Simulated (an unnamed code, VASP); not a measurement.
# InGa2As3: VASP beside the unnamed code

INCAR

```
SYSTEM = InGa2As3
  ALGO = Fast
  EDIFF = 1E-6
  EDIFFG = -0.04
  ENCUT = 600
  GGA = PE
  IBRION = 2
  ISIF = 3
  ISMEAR = 0
  LASPH = .TRUE.
  LCHARG = .FALSE.
  LREAL = .FALSE.
  LWAVE = .FALSE.
  NELM = 100
  NSW = 90
  PREC = Accurate
  SIGMA = 0.1
```

File KPOINTS:

```
k-points
0
G
  3 3 4
  0 0 0
```

The input POSCAR:

```
InGa2As3
1.0
    5.9635062200     -3.4430319200      0.0000000000
    5.9635062200      3.4430319200      0.0000000000
    0.0000000000      0.0000000000      6.5367814300
In Ga As
2 4 6
Direct
    0.3333333300      0.6666666700      0.0005881200
    0.6666666700      0.3333333300      0.5005881200
    0.0000000000      0.3333333300      0.0005881200
    0.6666666700      0.0000000000      0.0005881200
    0.0000000000      0.6666666700      0.5005881200
    0.3333333300      0.0000000000      0.5005881200
    0.0000000000      0.3333333300      0.3749118400
    0.3333333300      0.6666666700      0.3749118400
    0.6666666700      0.0000000000      0.3749118400
    0.6666666700      0.3333333300      0.8749118400
    0.0000000000      0.6666666700      0.8749118400
    0.3333333300      0.0000000000      0.8749118400
```

Input for the unnamed code:

```yaml
crystal:
  lattice:
    - [5.96350622, -3.44303192, 0.0]
    - [5.96350622, 3.44303192, 0.0]
    - [0.0, 0.0, 6.53678143]
  atoms:
    - { symbol: In, position: [0.33333333, 0.66666667, 0.00058812] }
    - { symbol: In, position: [0.66666667, 0.33333333, 0.50058812] }
    - { symbol: Ga, position: [0.0, 0.33333333, 0.00058812] }
    - { symbol: Ga, position: [0.66666667, 0.0, 0.00058812] }
    - { symbol: Ga, position: [0.0, 0.66666667, 0.50058812] }
    - { symbol: Ga, position: [0.33333333, 0.0, 0.50058812] }
    - { symbol: As, position: [0.0, 0.33333333, 0.37491184] }
    - { symbol: As, position: [0.33333333, 0.66666667, 0.37491184] }
    - { symbol: As, position: [0.66666667, 0.0, 0.37491184] }
    - { symbol: As, position: [0.66666667, 0.33333333, 0.87491184] }
    - { symbol: As, position: [0.0, 0.66666667, 0.87491184] }
    - { symbol: As, position: [0.33333333, 0.0, 0.87491184] }
basis:
  ecutwfc: 420
kpoints:
  mp_grid: { grid: [3, 3, 4] }
hamiltonian:
  xc: pbe
scf:
  occupations: { method: gaussian, width: 0.1 }
  lower_state_search: "off"
output:
  forces: true
  stress: true
  eigenvalues: true
relax:
  adjacent_minimum: "off"
  f_tol: 0.04
  max_steps: 70
  cell: { stress_tol: 0.4 }
```

Alike in both runs: task relaxation of cell and atoms; functional PBE; k mesh 3 × 3 × 4; occupations gaussian, width 0.1 eV; no spin polarisation.

|  | VASP | unnamed code |
| --- | --- | --- |
| version | VASP 6.6.1 | unnamed code |
| potentials or method | VASP PAW PBE potentials, release 64 (In_d, Ga_d, As) | scalar-relativistic, plane waves, PAW |
| plane-wave cutoff (eV) | 600 | 420 |
| valence electrons in the cell | 108 | 168 |

VASP gave:

* gap on the k mesh at the Fermi level, each at its own relaxed structure (eV): none
* relaxed volume (Å³/atom): 25.61
* relaxed length of the cell vector where the two differ most in proportion (Å): 7.204

Problem. Which values does the unnamed code return?

Solution. gap on the k mesh at the Fermi level, each at its own relaxed structure (eV): none; relaxed volume (Å³/atom): 25.54; relaxed length of the cell vector where the two differ most in proportion (Å): 7.194.

A gap of «none» marks a metal or a gap that the smearing closes. VASP's potentials hold 108 valence electrons a cell and the unnamed code's 168, so a difference there can come from the potentials and not from the codes.

How long it took:

- unnamed code: 102 s of wall time on 4 threads of an Intel Xeon at 2.5 GHz (Skylake/Cascade Lake), started by `dft run input.yaml --threads 4 --pin off --max-ram 8192MiB --backend cpu --events-out ev --progress --plain --runs-dir out`.

Each time is that of a single run on a host shared with other jobs, which can slow it. The unnamed code's time covers its whole relaxation, of 5 steps. The unnamed code was a development build.
